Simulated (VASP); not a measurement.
Write the native input for VASP 6.6.1 that does the following.

* Task: single point
* Functional: PBE
* Potentials or basis: VASP PAW PBE potentials, release 64 (Ga_d, As)
* Cutoff: 500 eV
* k mesh: 12 × 12 × 12
* Occupations: gaussian, width 0.02 eV
* Spin: no spin polarisation
* Dipole correction: no
* Further INCAR settings: ALGO = Normal; EDIFF = 1e-06; NBANDS = 16

The structure of GaAs lies in POSCAR:

```
GaAs
1.0
    0.0000000000      2.7847761682      2.7847761682
    2.7847761682      0.0000000000      2.7847761682
    2.7847761682      2.7847761682      0.0000000000
Ga As
1 1
Direct
    0.0000000000      0.0000000000      0.0000000000
    0.2500000000      0.2500000000      0.2500000000
```

The input as run:

INCAR

```
SYSTEM = GaAs
PREC = Accurate
ENCUT = 500
EDIFF = 1E-6
ISMEAR = 0
SIGMA = 0.02
LREAL = .False.
LASPH = .True.
NELM = 120
ALGO = Normal
ISIF = 2
LWAVE = .False.
LCHARG = .True.
GGA = PE
LELF = .True.
LVHAR = .True.
NBANDS = 16
GGA_COMPAT = .False.
```

KPOINTS

```
regular mesh
0
Gamma
  12 12 12
  0 0 0
```

Potentials or basis: VASP PAW PBE potentials, release 64 (Ga_d, As).

Launch:

```console
$ cat potpaw_PBE.64/Ga_d/POTCAR potpaw_PBE.64/As/POTCAR > POTCAR
$ mpirun -np 1 vasp_std > vasp.out
```

It gave:

The pressure is 7.3 GPa and the band gap on the k mesh is 0.87 eV.

Caveat: the cell stands under pressure.

It took 39 s on 1 thread of Intel Xeon 8481C, with other jobs on the host, peak memory 0.2 GiB.
